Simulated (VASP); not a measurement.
# Mn3Cu (Pm-3m) in VASP: further runs, part 2 of 2

VASP 6.6.1. The steps go on from the part before.

## 4. Relaxation of cell and atoms, PBE

This run uses another cell than the first one, of 11.04 Å³/atom.

The input, INCAR:

```
SYSTEM = Mn3Cu
ALGO = Fast
EDIFF = 1E-6
EDIFFG = -0.01
ENCUT = 600
GGA = PE
IBRION = 2
ISIF = 3
ISMEAR = 0
LASPH = .TRUE.
LCHARG = .FALSE.
LREAL = .FALSE.
LWAVE = .FALSE.
NELM = 60
NSW = 80
PREC = Accurate
SIGMA = 0.1
```

The input, KPOINTS:

```
k-points
0
G
  12 12 12
  0 0 0
```

The input, POSCAR:

```
Mn3Cu
1.0
    3.5343305851      0.0000000000      0.0000000000
    0.0000000000      3.5343305851      0.0000000000
    0.0000000000      0.0000000000      3.5343305851
Mn Cu
3 1
Direct
    0.0000000000      0.5000000000      0.5000000000
    0.5000000000      0.0000000000      0.5000000000
    0.5000000000      0.5000000000      0.0000000000
    0.0000000000      0.0000000000      0.0000000000
```

Potentials or basis: VASP PAW PBE potentials, release 64 (Mn_pv, Cu).

Run with:

```console
> cat potpaw_PBE.64/Mn_pv/POTCAR potpaw_PBE.64/Cu/POTCAR > POTCAR
> mpirun -np 1 vasp_std > vasp.out
```

OUTCAR:

```text
SYSTEM = Mn3Cu
   EDIFF = 1E-6
   EDIFFG = -0.01
   ENCUT = 600
   GGA = PE
   IBRION = 2
   ISIF = 3
   ISMEAR = 0
   LASPH = .TRUE.
   LREAL = .FALSE.
   NELM = 60
   NSW = 80
   PREC = Accurate

 ion  position               nearest neighbor table
   1  0.000  0.500  0.500-   2 2.50   3 2.50   4 2.50   3 2.50   4 2.50   2 2.50   4 2.50   4 2.50
                             2 2.50   3 2.50   3 2.50   2 2.50
   2  0.500  0.000  0.500-   1 2.50   3 2.50   4 2.50   3 2.50   4 2.50   1 2.50   3 2.50   3 2.50
                             1 2.50   4 2.50   4 2.50   1 2.50
   3  0.500  0.500  0.000-   1 2.50   2 2.50   4 2.50   1 2.50   2 2.50   2 2.50   4 2.50   2 2.50
                             1 2.50   4 2.50   1 2.50   4 2.50
   4  0.000  0.000  0.000-   1 2.50   2 2.50   3 2.50   1 2.50   2 2.50   1 2.50   3 2.50   1 2.50
                             2 2.50   3 2.50   2 2.50   3 2.50

  LATTYP: Found a simple cubic cell.
 ALAT       =     3.5343305851

  Lattice vectors:

 A1 = (   3.5343305851,   0.0000000000,   0.0000000000)
[... 189 lines left out ...]
 fundamental gap:      0.0150294647
 Fermi energy:         9.9533638620

 k-point     1 :       0.0000    0.0000    0.0000
  band No.  band energies     occupation
      1     -38.4314      2.00000
      2     -38.4314      2.00000
      3     -38.4314      2.00000
      4     -38.1446      2.00000
      5     -38.1446      2.00000
      6     -38.1446      2.00000
[... 858 lines left out ...]
--------------------------------------- Ionic step        3  -------------------------------------------

 number of electron      50.0000070 magnetization

 Free energy of the ion-electron system (eV)
  ---------------------------------------------------
  ext. energy  EPLUGINS =         0.00000000
  ---------------------------------------------------
  free energy    TOTEN  =       -29.60902830 eV

  energy without entropy =      -29.57704636  energy(sigma->0) =      -29.59303733

 E-fermi :  10.0535     XC(G=0): -13.7306

 val. band max:       10.0499863622   @ k =   0.3333   0.0833   0.0833
 cond. band min:      10.0650731628   @ k =   0.3333   0.1667   0.0833
 fundamental gap:      0.0150868006
 Fermi energy:        10.0535403416

 k-point     1 :       0.0000    0.0000    0.0000
  band No.  band energies     occupation
      1     -38.3413      2.00000
      2     -38.3413      2.00000
      3     -38.3413      2.00000
      4     -38.0476      2.00000
      5     -38.0476      2.00000
      6     -38.0476      2.00000
[... 814 lines left out ...]
  FREE ENERGIE OF THE ION-ELECTRON SYSTEM (eV)
  ---------------------------------------------------
  free  energy   TOTEN  =       -29.6090283008 eV

  energy  without entropy=      -29.5770463633  energy(sigma->0) =      -29.59303733

 reached required accuracy - stopping structural energy minimisation
```

CONTCAR:

```text
Mn3Cu
   1.00000000000000
     3.5260250983083936    0.0000000000000000   -0.0000000000000000
     0.0000000000000000    3.5260250983083936    0.0000000000000000
    -0.0000000000000000    0.0000000000000000    3.5260250983083936
  Mn              Cu
     3     1
Direct
     0.0000000000000000    0.5000000000000000    0.5000000000000000
     0.5000000000000000    0.0000000000000000    0.5000000000000000
     0.5000000000000000    0.5000000000000000    0.0000000000000000
     0.0000000000000000    0.0000000000000000    0.0000000000000000

  0.00000000E+00  0.00000000E+00  0.00000000E+00
  0.00000000E+00  0.00000000E+00  0.00000000E+00
  0.00000000E+00  0.00000000E+00  0.00000000E+00
  0.00000000E+00  0.00000000E+00  0.00000000E+00
```

Run time: 4.7 min. Hardware: 1 thread of Oxide Virtual Turin-like, shared host; peak memory 0.21 GiB.

Results:

```
Free energy                           : -29.6090 eV
Relaxed volume                        : 10.96 Å³/atom
Relaxed cell                          : a = 3.526 Å, b = 3.526 Å, c = 3.526 Å, α = 90.00°, β = 90.00°, γ = 90.00°
Space group after relaxing (to 0.1 Å) : Pm-3m (No. 221)
Energy gained by relaxing             : 0.4 meV/atom
Ionic steps                           : 3
Pressure after relaxing               : 0.0 GPa
Band gap on the k mesh                : zero (bands 25 and 26 overlap by 1.27 eV)
```

Step by step:
| step | energy change (eV) | largest force (eV/Å) | pressure (GPa) | volume (Å³) |
| --- | --- | --- | --- | --- |
| 1 | 0.0000 | 0.0000 | -1.69 | 44.15 |
| 2 | 0.0016 | 0.0000 | 2.42 | 43.41 |
| 3 | -0.0017 | 0.0000 | 0.02 | 43.84 |

Final structure:
```cif
data_structure
_symmetry_space_group_name_H-M 'P 1'
_symmetry_Int_Tables_number 1
_cell_length_a 3.5260
_cell_length_b 3.5260
_cell_length_c 3.5260
_cell_angle_alpha 90.000
_cell_angle_beta 90.000
_cell_angle_gamma 90.000
_cell_volume 43.84
loop_
_atom_site_label
_atom_site_type_symbol
_atom_site_fract_x
_atom_site_fract_y
_atom_site_fract_z
_atom_site_occupancy
Mn1 Mn 0.00000 0.50000 0.50000 1
Mn2 Mn 0.50000 0.00000 0.50000 1
Mn3 Mn 0.50000 0.50000 0.00000 1
Cu1 Cu 0.00000 0.00000 0.00000 1
```

Caveat: the run has no spin polarisation. Spin polarisation is off, so any magnetic state and its effect on volume and gap are missing.

## 5. Single point, PBE, collinear spin, ferromagnetic start

This run uses another cell than the first one, of 11.04 Å³/atom.

The input, INCAR:

```
  PREC = Accurate
  ENCUT = 520
  EDIFF = 1E-6
  ISMEAR = 0
  SIGMA = 0.1
  LREAL = False
  LASPH = True
  NELM = 150
  ALGO = Normal
  ISIF = 2
  LWAVE = False
  LCHARG = True
  ISPIN = 2
  MAGMOM = 4 4 4 0
  LORBIT = 11
  LMAXMIX = 4
  GGA = PE
  LELF = True
  LVHAR = True
  NBANDS = 37
```

The input, KPOINTS:

```
Automatic mesh
0
Gamma
  12 12 12
```

POSCAR is that of step 4.

Run with:

```console
> cat potpaw_PBE.64/Mn_pv/POTCAR potpaw_PBE.64/Cu/POTCAR > POTCAR
> mpirun -np 1 vasp_std > vasp.out
```

Run time: 4.5 min. Hardware: 1 thread of Oxide Virtual Turin-like, shared host; peak memory 0.28 GiB.

It converged, with:

```yaml
Free_energy: -29.6490 eV
Pressure: 0.0 GPa
Net_moment: 1.82 μB per cell
Site_moments: Mn +0.61; Cu -0.03 μB
Valence_electrons_inside_the_program's_atomic_spheres: Mn 11.88; Cu 10.22
```

Levels at points of the mesh, in eV from the Fermi level:
Spin up:
```csv
k point,band 24,band 25,band 26,band 27,band 28,band 29
"(0.00, 0.00, 0.00)",0.19,0.46,0.46,1.07,1.66,1.66
"(0.50, 0.00, 0.00)",-0.97,-0.62,-0.18,-0.18,-0.16,0.02
"(0.50, 0.50, 0.00)",-0.86,-0.76,-0.76,-0.70,0.14,0.20
"(0.50, 0.50, 0.50)",-0.39,-0.04,-0.04,-0.04,0.32,0.41
```
Spin down:
```csv
k point,band 21,band 22,band 23,band 24,band 25,band 26,band 27,band 28
"(0.00, 0.00, 0.00)",-1.10,0.63,0.63,0.63,1.51,1.51,1.94,2.06
"(0.50, 0.00, 0.00)",-0.79,-0.79,-0.41,-0.30,0.25,0.25,0.31,0.44
"(0.50, 0.50, 0.00)",-1.69,-1.69,-0.56,-0.56,0.08,0.18,0.18,0.58
"(0.50, 0.50, 0.50)",-1.01,-0.35,-0.35,-0.35,0.42,0.81,0.81,0.81
```

## 6. Overview

| task | level | spin | cell | cutoff (eV) | gap on the mesh (eV) | pressure (GPa) |
| --- | --- | --- | --- | --- | --- | --- |
| single point | PBE | off | a = 3.525 Å, 4 atoms | 520 | none | 0.3 |
| single point | r2SCAN | off | a = 3.534 Å, 4 atoms | 520 | none | -8.7 |
| relaxation of cell and atoms | PBE | off | relaxed from a = 3.534 Å, 4 atoms | 600 | none | 0.0 |
| single point | PBE | collinear, ferromagnetic start | a = 3.534 Å, 4 atoms | 520 | none | 0.0 |

Alike in all rows: potentials or basis VASP PAW PBE potentials, release 64 (Mn_pv, Cu); k mesh 12 × 12 × 12; smearing gaussian 0.1 eV.

Caveats: the cell stands under tension (at least some runs); the PAW data sets were made with another functional, which shifts forces and pressure a little (at least some runs).

Absolute energies hang on the potentials; compare differences alone.

The gap in the log of VASP goes by the Fermi energy; the results here count the filled bands.